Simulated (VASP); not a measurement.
# TaN (P-6m2) in VASP: notebook, part 2 of 3

VASP 6.6.1. Earlier steps stand in the parts before.

## (3) Single point, r2SCAN (strain -0.080 along x and y, -0.080 along z)

File POSCAR:

```
TaN
1.0
    2.7012619810      0.0000000000      0.0000000000
   -1.3506309905      2.3393614978      0.0000000000
    0.0000000000      0.0000000000      2.6538490686
Ta N
1 1
Direct
    0.3333333333      0.6666666667      0.5000000000
    0.0000000000      0.0000000000      0.0000000000
```

File INCAR.step1:

```
SYSTEM = TaN
ALGO = Normal
EDIFF = 1E-4
ENCUT = 520
GGA = PE
ISMEAR = 0
LASPH = .True.
LCHARG = .False.
LREAL = .False.
LWAVE = .True.
NBANDS = 15
NELM = 100
PREC = Accurate
SIGMA = 0.15
```

File INCAR.step2:

```
SYSTEM = TaN
ALGO = Normal
EDIFF = 1E-6
ENCUT = 520
ISIF = 2
ISMEAR = 0
ISTART = 1
LASPH = .True.
LCHARG = .False.
LMIXTAU = .True.
LREAL = .False.
LWAVE = .False.
METAGGA = R2SCAN
NBANDS = 15
NELM = 100
PREC = Accurate
SIGMA = 0.15
```

File KPOINTS:

```
k-points
0
Gamma
  24 24 20
  0 0 0
```

Potentials or basis: VASP PAW PBE potentials, release 64 (Ta_pv, N).

Run with:

```bash
> cat potpaw_PBE.64/Ta_pv/POTCAR potpaw_PBE.64/N/POTCAR > POTCAR
> cp INCAR.step1 INCAR
> mpirun -np 1 vasp_std > vasp.out
> cp INCAR.step2 INCAR
> mpirun -np 1 vasp_std > vasp.out
```

Run time: 4.8 min. Hardware: 1 thread of AMD EPYC 9R45 (Zen 5), shared host; peak memory 0.24 GiB.

The run converged. Its results:

| Property | Result |
| --- | --- |
| Free energy | -58.4724 eV |
| Pressure | 157.6 GPa |
| Band gap on the k mesh | zero (bands 8 and 9 overlap by 0.74 eV) |

Stress tensor (GPa, compression positive):
```
151.69   0.00   0.00
  0.00 151.69   0.00
  0.00   0.00 169.43
```

Levels at points of the mesh, in eV from the Fermi level:
```csv
k point,band 4,band 5,band 6,band 7,band 8,band 9,band 10,band 11,band 12,band 13
"(0.00, 0.00, 0.00)",-20.91,-6.22,-6.22,-5.90,-3.45,4.37,4.99,4.99,5.73,5.73
"(0.50, 0.00, 0.00)",-17.56,-10.13,-7.04,-4.94,-3.92,4.18,5.74,7.04,7.45,10.63
"(0.00, 0.00, 0.50)",-16.43,-11.42,-5.12,-5.12,-0.35,-0.35,3.04,4.27,4.27,11.26
"(0.50, 0.00, 0.50)",-18.80,-9.34,-7.72,-7.47,0.22,6.45,7.60,8.59,10.10,11.79
```

Caveat: the cell differs from its parent crystal (strain -0.080 along x and y, -0.080 along z); the stress differs along the axes, from 152 to 169 GPa; an empty level that is flat over the whole mesh can mark a ghost state of the potentials, or a narrow d or f band; the PAW data sets were made with another functional, which shifts forces and pressure a little; spin-orbit coupling is left out, which moves the levels of the heavy elements.

## (4) Single point, r2SCAN (strain -0.080 along x and y, -0.040 along z)

Edit POSCAR of step 3 so:

```diff
@@ -4,3 +4,3 @@
    -1.3506309905      2.3393614978      0.0000000000
-    0.0000000000      0.0000000000      2.6538490686
+    0.0000000000      0.0000000000      2.7692338107
 Ta N
```

File INCAR.step1:

```
  PREC = Accurate
  ENCUT = 520
  ISMEAR = 0
  SIGMA = 0.15
  LREAL = False
  LASPH = True
  NELM = 60
  NBANDS = 15
  GGA = PE
  ALGO = Normal
  EDIFF = 1E-4
  LWAVE = True
  LCHARG = False
```

File INCAR.step2:

```
  PREC = Accurate
  ENCUT = 520
  EDIFF = 1E-7
  ISMEAR = 0
  SIGMA = 0.15
  LREAL = False
  LASPH = True
  NELM = 60
  ALGO = Normal
  ISIF = 2
  LWAVE = False
  LCHARG = True
  METAGGA = R2SCAN
  LMIXTAU = True
  LELF = True
  LVHAR = True
  NBANDS = 15
  ISTART = 1
```

File KPOINTS:

```
regular mesh
0
Gamma
  24 24 20
```

Potentials or basis: VASP PAW PBE potentials, release 64 (Ta_pv, N).

Run with:

```bash
> cat potpaw_PBE.64/Ta_pv/POTCAR potpaw_PBE.64/N/POTCAR > POTCAR
> cp INCAR.step1 INCAR
> mpirun -np 1 vasp_std > vasp.out
> cp INCAR.step2 INCAR
> mpirun -np 1 vasp_std > vasp.out
```

OUTCAR:

```text
PREC = Accurate
   ENCUT = 520
   EDIFF = 1E-7
   ISMEAR = 0
   LREAL = False
   LASPH = True
   NELM = 60
   ISIF = 2
   METAGGA = R2SCAN
   ISTART = 1

 ion  position               nearest neighbor table
   1  0.333  0.667  0.500-   2 2.09   2 2.09   2 2.09   2 2.09   2 2.09   2 2.09
   2  0.000  0.000  0.000-   1 2.09   1 2.09   1 2.09   1 2.09   1 2.09   1 2.09

  LATTYP: Found a hexagonal cell.
 ALAT       =     2.7012619810
 C/A-ratio  =     1.0251629905

  Lattice vectors:

 A1 = (   2.7012619810,   0.0000000000,   0.0000000000)
 A2 = (  -1.3506309905,   2.3393614978,   0.0000000000)
 A3 = (   0.0000000000,   0.0000000000,   2.7692338107)

Analysis of symmetry for initial positions (statically):
=====================================================================
 Subroutine PRICEL returns:
 Original cell was already a primitive cell.

 Routine SETGRP: Setting up the symmetry group for a
 hexagonal supercell.

 Subroutine GETGRP returns: Found 12 space group operations
 (whereof 12 operations were pure point group operations)
 out of a pool of 24 trial point group operations.

The static configuration has the point symmetry D_3h.

Analysis of symmetry for dynamics (positions and initial velocities):
=====================================================================
 Subroutine PRICEL returns:
 Original cell was already a primitive cell.

 Routine SETGRP: Setting up the symmetry group for a
 hexagonal supercell.

 Subroutine GETGRP returns: Found 12 space group operations
 (whereof 12 operations were pure point group operations)
 out of a pool of 24 trial point group operations.

The dynamic configuration has the point symmetry D_3h.

 Subroutine INISYM returns: Found 12 space group operations
 (whereof 12 operations are pure point group operations),
 and found     1 'primitive' translations

----------------------------------------------------------------------------------------

                                     Primitive cell

  volume of cell :      17.4994

  direct lattice vectors                    reciprocal lattice vectors
     2.701261981  0.000000000  0.000000000     0.370197340  0.213733534  0.000000000
    -1.350630991  2.339361498  0.000000000     0.000000000  0.427467068  0.000000000
     0.000000000  0.000000000  2.769233811     0.000000000  0.000000000  0.361110715

  length of vectors
     2.701261981  2.701261981  2.769233811     0.427467068  0.427467068  0.361110715

  position of ions in fractional coordinates (direct lattice)
     0.333333333  0.666666667  0.500000000
     0.000000000  0.000000000  0.000000000

  ion indices of the primitive-cell ions
   primitive index   ion index
                 1           1
                 2           2

----------------------------------------------------------------------------------------

 KPOINTS: regular mesh

Automatic generation of k-mesh.
 Grid dimensions read from file:
 generate k-points for:   24   24   20

 Generating k-lattice:

  Cartesian coordinates                     Fractional coordinates (reciprocal lattice)
     0.015424889  0.008905564  0.000000000     0.041666667  0.000000000  0.000000000
     0.000000000  0.017811128  0.000000000     0.000000000  0.041666667  0.000000000
     0.000000000  0.000000000  0.018055536     0.000000000  0.000000000  0.050000000

[... 40 lines left out ...]
   total plane-waves  NPLWV =   9600
   dimension x,y,z NGX =    20 NGY =   20 NGZ =   24
   dimension x,y,z NGXF=    40 NGYF=   40 NGZF=   48
   ions per type =               1   1
   NGX,Y,Z   is equivalent  to a cutoff of  12.31, 12.31, 14.41 a.u.
   NGXF,Y,Z  is equivalent  to a cutoff of  24.62, 24.62, 28.82 a.u.
 SYSTEM =  unknown system
   PREC   = accura    normal or accurate (medium, high low for compatibility)
   ISTART =      1    job   : 0-new  1-cont  2-samecut
   ICHARG =      0    charge: 1-file 2-atom 10-const
   ISPIN  =      1    spin polarized calculation?
   LNONCOLLINEAR =      F non collinear calculations
   LSORBIT =      F    spin-orbit coupling
   LASPH  =      T    aspherical Exc in radial PAW
   ENCUT  =  520.0 eV  38.22 Ry    6.18 a.u.   5.02  5.02  5.15*2*pi/ulx,y,z
   NELM   =     60;   NELMIN=  2; NELMDL=  0     # of ELM steps
   EDIFF  = 0.1E-06   stopping-criterion for ELM
   LREAL  =      F    real-space projection
   EDIFFG = 0.1E-05   stopping-criterion for IOM
   NSW    =      0    number of steps for IOM
   IBRION =     -1    ionic relax: 0-MD 1-quasi-New 2-CG
   NFREE  =      0    steps in history (QN), initial steepest desc. (CG)
   ISIF   =      2    stress and relaxation
   ISYM   =      2    0-nonsym 1-usesym 2-fastsym
   POTIM  = 0.5000    time-step for ionic-motion
   TEBEG  =    0.0;   TEEND  =   0.0 temperature during run
   PSTRESS=    0.0 pullay stress
   NELECT =      16.0000    total number of electrons
   NUPDOWN=      -1.0000    fix difference up-down
   EMIN   =  10.00;   EMAX   =-10.00  energy-range for DOS
   EFERMI =   0.00;   METHOD = LEGACY
   ISMEAR =     0;   SIGMA  =   0.15  broadening in eV -4-tet -1-fermi 0-gaus
   EFERMI_NEDOS =   21; number of points for ismear=-14 and -15
   IALGO  =     38    algorithm
   IMIX   =      4    mixing-type and parameters
     AMIX     =   0.40;   BMIX     =  1.00
     AMIX_MAG =   1.60;   BMIX_MAG =  1.00
  volume/ion in A,a.u.               =       8.75        59.05
  Fermi-wavevector in a.u.,A,eV,Ry     =   1.588938  3.002657 34.350952  2.524724
  Thomas-Fermi vector in A             =   2.687864
   LORBIT       =      0    0 simple, 1 ext, 2 COOP (PROOUT), +10 PAW based schemes
   METAGGA = R2SCAN    functional components
   LHFCALC =     F    Hartree Fock is set to
   AEXX    =    0.0000 exact exchange contribution
   IVDW    =     0    specifies the selected vdW correction
   LEPSILON=     F    determine dielectric tensor
   LRPA    =     F    only Hartree local field effects (RPA)
 non-spin polarized calculation
 Gauss-broadening in eV      SIGMA  =   0.15
  energy-cutoff  :      520.00
  volume of cell :       17.50
 maximum number of plane-waves:       484
 NGX is ok and might be reduce to    20

 number of electron      16.0000003 magnetization

 Free energy of the ion-electron system (eV)
  ---------------------------------------------------
  ext. energy  EPLUGINS =         0.00000000
  ---------------------------------------------------
  free energy    TOTEN  =       -59.08066637 eV

  energy without entropy =      -59.07980176  energy(sigma->0) =      -59.08023407

 E-fermi :  10.4757     XC(G=0): -15.7047

 val. band max:       10.4698914744   @ k =   0.0000   0.0000   0.4000
 cond. band min:      10.5084575462   @ k =   0.5000   0.0000   0.5000
 fundamental gap:      0.0385660719
 Fermi energy:        10.4756876919

 k-point     1 :       0.0000    0.0000    0.0000
  band No.  band energies     occupation
      1     -25.1948      2.00000
      2     -24.4992      2.00000
      3     -24.4992      2.00000
      4      -9.8733      2.00000
      5       4.9264      2.00000
      6       5.1007      2.00000
      7       5.1007      2.00000
      8       6.9507      2.00000
      9      15.0508      0.00000
     10      15.0508      0.00000
     11      15.2113      0.00000
     12      15.9955      0.00000
     13      15.9955      0.00000
     14      22.1541      0.00000
[... 401 lines left out ...]
      2     -25.0485      2.00000
      3     -24.8146      2.00000
      4      -6.5873      2.00000
      5       0.8024      2.00000
      6       3.4602      2.00000
      7       5.7961      2.00000
      8       7.1290      2.00000
      9      14.1577      0.00000
     10      16.4138      0.00000
     11      17.3620      0.00000
     12      17.7097      0.00000
     13      21.0611      0.00000
     14      22.1538      0.00000
     15      25.9493      0.00000

 [... further k-points ...]

------------------------ aborting loop because EDIFF is reached ----------------------------------------

  FORCE on cell =-STRESS in cart. coord.  units (eV):
  Direction    XX          YY          ZZ          XY          YZ          ZX
  --------------------------------------------------------------------------------------
  -------------------------------------------------------------------------------------
  Total       13.9328776     13.9328776     10.9077918      0.0000000      0.0000000      0.0000000
  in kB     1275.6388394   1275.6388394    998.6740260      0.0000000      0.0000000      0.0000000
  external PRESSURE =    1183.3172349 kB  Pullay stress =       0.0000000 kB

 VOLUME and BASIS-vectors are now :
 -----------------------------------------------------------------------------
  energy-cutoff  :      520.00
  volume of cell :       17.50
      direct lattice vectors                 reciprocal lattice vectors
     2.701261981  0.000000000  0.000000000     0.370197340  0.213733534  0.000000000
    -1.350630991  2.339361498  0.000000000     0.000000000  0.427467068  0.000000000
     0.000000000  0.000000000  2.769233811     0.000000000  0.000000000  0.361110715

 POSITION                                       TOTAL-FORCE (eV/Angst)
 -----------------------------------------------------------------------------------
     -0.00000      1.55957      1.38462        -0.000000      0.000000      0.000000
      0.00000      0.00000      0.00000         0.000000     -0.000000      0.000000
 -----------------------------------------------------------------------------------
    total drift:                               -0.000002      0.000001     -0.000000

  FREE ENERGIE OF THE ION-ELECTRON SYSTEM (eV)
  ---------------------------------------------------
  free  energy   TOTEN  =       -59.0806663735 eV

  energy  without entropy=      -59.0798017643  energy(sigma->0) =      -59.08023407
```

Run time: 6.1 min. Hardware: 1 thread of AMD EPYC 9R45 (Zen 5), shared host; peak memory 0.26 GiB.

What came out:

```yaml
Free_energy: -59.0807 eV
Pressure: 118.3 GPa
Band_gap_on_the_k_mesh: zero (bands 8 and 9 overlap by 0.45 eV)
```

Stress tensor (GPa, compression positive):
```
127.56   0.00   0.00
  0.00 127.56   0.00
  0.00   0.00  99.87
```

Caveat: the cell differs from its parent crystal (strain -0.080 along x and y, -0.040 along z); the stress differs along the axes, from 100 to 128 GPa; the PAW data sets were made with another functional, which shifts forces and pressure a little; spin-orbit coupling is left out, which moves the levels of the heavy elements.

(Continued in part 3 of 3.)

The gap in the log of VASP goes by the Fermi energy; the results here count the filled bands.